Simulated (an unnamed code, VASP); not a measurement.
Ge3PdF4: VASP beside the unnamed code

```
CELL_PARAMETERS angstrom
4.60244 0.00000 0.00000
0.00000 4.60244 0.00000
0.00000 0.00000 4.60244
ATOMIC_POSITIONS crystal
Ge 0.50000 0.00000 0.00000
Ge 0.00000 0.50000 0.00000
Ge 0.00000 0.00000 0.50000
Pd 0.50000 0.50000 0.50000
F 0.00000 0.50000 0.50000
F 0.50000 0.00000 0.50000
F 0.50000 0.50000 0.00000
F 0.00000 0.00000 0.00000
```

Alike in both runs: task relaxation of cell and atoms; functional PBE; k mesh 4 × 4 × 4; occupations gaussian, width 0.1 eV; no spin polarisation.

```csv
,VASP,unnamed code
version,VASP 6.6.1,unnamed code
potentials or method,"VASP PAW PBE potentials, release 64 (Ge_d, Pd, F), cutoff 600 eV","scalar-relativistic, plane waves, PAW"
valence electrons in the cell,80,88
```

```csv
,VASP,unnamed code,unnamed code less VASP
"gap on the k mesh at the Fermi level, each at its own relaxed structure (eV)",none,none,-
relaxed volume (Å³/atom),15.90,15.96,+0.061
relaxed length of the cell vector where the two differ most in proportion (Å),5.030,5.036,+0.0064
```

A gap of «none» marks a metal or a gap that the smearing closes. VASP's potentials hold 80 valence electrons a cell and the unnamed code's 88, so a difference there can come from the potentials and not from the codes.

Noted on VASP's run: the volume moved by over 15 %.

Cost of the runs:

- unnamed code: 28 s of wall time on 1 thread of an Arm Neoverse V2, started by `dft run input.yaml --threads 1 --pin off --max-ram 2048MiB --backend cpu --events-out ev --progress --plain --runs-dir out`.

Each time is that of a single run on a host shared with other jobs, which can slow it. The unnamed code's time covers its whole relaxation, of 8 steps. The unnamed code was a development build. These times show the scale of the cost.
